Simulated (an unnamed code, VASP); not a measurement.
# One calculation of Zn, two programs

The input INCAR:

```
PREC = Accurate
ENCUT = 520
EDIFF = 1E-7
ISMEAR = -1
SIGMA = 0.1
LREAL = False
LASPH = True
NELM = 80
ALGO = Normal
ISIF = 2
LWAVE = False
LCHARG = False
NBANDS = 19
```

The input KPOINTS:

```
regular mesh
0
Gamma
  11 11 11
```

The input POSCAR:

```
Zn
1.0
    0.0000000000      2.7371057052      2.7371057052
    2.7371057052      0.0000000000      2.7371057052
    2.7371057052      2.7371057052      0.0000000000
Zn
2
Direct
    0.1250000000      0.1250000000      0.1250000000
    0.8750000000      0.8750000000      0.8750000000
```

Input for the unnamed code:

```yaml
crystal:
  lattice:
    - [0.0, 2.7371057052, 2.7371057052]
    - [2.7371057052, 0.0, 2.7371057052]
    - [2.7371057052, 2.7371057052, 0.0]
  atoms:
    - { symbol: Zn, position: [0.125, 0.125, 0.125] }
    - { symbol: Zn, position: [0.875, 0.875, 0.875] }
hamiltonian:
  xc: lda
  pseudopotentials:
    kind: paw
    paw:
      Zn: "pseudopotentials/Zn.paw"
basis:
  ecutwfc: 420
  fft_grid_basis: typed
kpoints:
  mp_grid: { grid: [11, 11, 11], shift: [0, 0, 0] }
magnetization:
  spin_polarized: false
scf:
  occupations: { method: fermi_dirac, width: 0.1 }
  lower_state_search: "off"
output:
  stress: true
```

Alike in both runs: task single point; functional LDA; k mesh 11 × 11 × 11; occupations fermi-dirac, width 0.1 eV; no spin polarisation.

|  | VASP | unnamed code |
| --- | --- | --- |
| version | VASP 6.6.1 | unnamed code |
| potentials or method | VASP PAW LDA potentials, release 64 (Zn), cutoff 520 eV | plane waves (420 eV) with PAW, scalar-relativistic |
| valence electrons in the cell | 24 | 24 |

VASP gave:

```
pressure (GPa) : 2.4
```

Question: Estimate the unnamed code's values.

Answer: Pressure (GPa): 1.9.

LDA's correlation is that of Perdew and Zunger in VASP and of Perdew and Wang (1992) in the unnamed code.

How long it took:

|  | unnamed code | VASP |
| --- | --- | --- |
| wall time | 0.46 s | not given |
| run on | 2 threads | 1 core |
| processor | AMD EPYC 9R45 (Zen 5) | Intel Xeon Platinum 8259CL (Skylake/Cascade Lake) |
| launch command | `dft run input.yaml --threads 2 --pin off --max-ram 5120MiB --backend cpu --events-out ev --progress --plain --runs-dir out` | `mpirun -np 1 vasp_std > vasp.out` |

Each run was timed once on a host shared with other jobs, which can slow it. A run may also have computed things that aren't shown. The unnamed code was a development build. These times show the scale of the cost.
